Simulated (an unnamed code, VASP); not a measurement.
I: VASP beside the unnamed code

INCAR

```
SYSTEM = I
  ALGO = Normal
  EDIFF = 1E-6
  EDIFFG = -0.04
  ENCUT = 600
  GGA = PS
  IBRION = 2
  ISIF = 3
  ISMEAR = 0
  LASPH = .TRUE.
  LCHARG = .FALSE.
  LREAL = .FALSE.
  LWAVE = .FALSE.
  NELM = 60
  NSW = 90
  PREC = Accurate
  SIGMA = 0.1
```

Contents of KPOINTS:

```
k-points
0
G
  6 6 2
  0 0 0
```

POSCAR

```
I
1.0
    5.0344120681      0.0000000000      0.0000000000
   -2.5172060341      4.3599287441      0.0000000000
    0.0000000000      0.0000000000      8.3067799124
I
4
Direct
    0.3333333333      0.6666666667      0.4375000000
    0.6666666667      0.3333333333      0.9375000000
    0.6666666667      0.3333333333      0.5625000000
    0.3333333333      0.6666666667      0.0625000000
```

Input for the unnamed code:

```yaml
crystal:
  lattice:
    - [5.0344120681, 0.0, 0.0]
    - [-2.5172060341, 4.3599287441, 0.0]
    - [0.0, 0.0, 8.3067799124]
  atoms:
    - { symbol: I, position: [0.3333333333, 0.6666666667, 0.4375] }
    - { symbol: I, position: [0.6666666667, 0.3333333333, 0.9375] }
    - { symbol: I, position: [0.6666666667, 0.3333333333, 0.5625] }
    - { symbol: I, position: [0.3333333333, 0.6666666667, 0.0625] }
basis:
  ecutwfc: 420
kpoints:
  mp_grid: { grid: [6, 6, 2] }
hamiltonian:
  xc: pbesol
scf:
  occupations: { method: gaussian, width: 0.1 }
  lower_state_search: "off"
output:
  forces: true
  stress: true
  eigenvalues: true
relax:
  adjacent_minimum: "off"
  f_tol: 0.04
  max_steps: 70
  cell: { stress_tol: 0.4 }
```

Alike in both runs: task relaxation of cell and atoms; functional PBEsol; k mesh 6 × 6 × 2; occupations gaussian, width 0.1 eV; no spin polarisation.

```csv
,VASP,unnamed code
version,VASP 6.6.1,unnamed code
potentials or method,"VASP PAW PBE potentials, release 64 (I)","scalar-relativistic, plane waves, PAW"
plane-wave cutoff (eV),600,420
valence electrons in the cell,28,68
```

The unnamed code gave:

```
gap on the k mesh at the Fermi level, each at its own relaxed structure (eV)  : none
relaxed volume (Å³/atom)                                                      : 43.77
relaxed length of the cell vector where the two differ most in proportion (Å) : 4.360
```

Which values does VASP return?

gap on the k mesh at the Fermi level, each at its own relaxed structure (eV): none; relaxed volume (Å³/atom): 44.68; relaxed length of the cell vector where the two differ most in proportion (Å): 4.412.

VASP's potentials were made for PBE, not for PBEsol. A gap of «none» marks a metal or a gap that the smearing closes. VASP's potentials hold 28 valence electrons a cell and the unnamed code's 68, so a difference there can come from the potentials and not from the codes.

The k mesh is coarse, so the values compare programs but aren't converged. Spin-orbit coupling is off throughout.
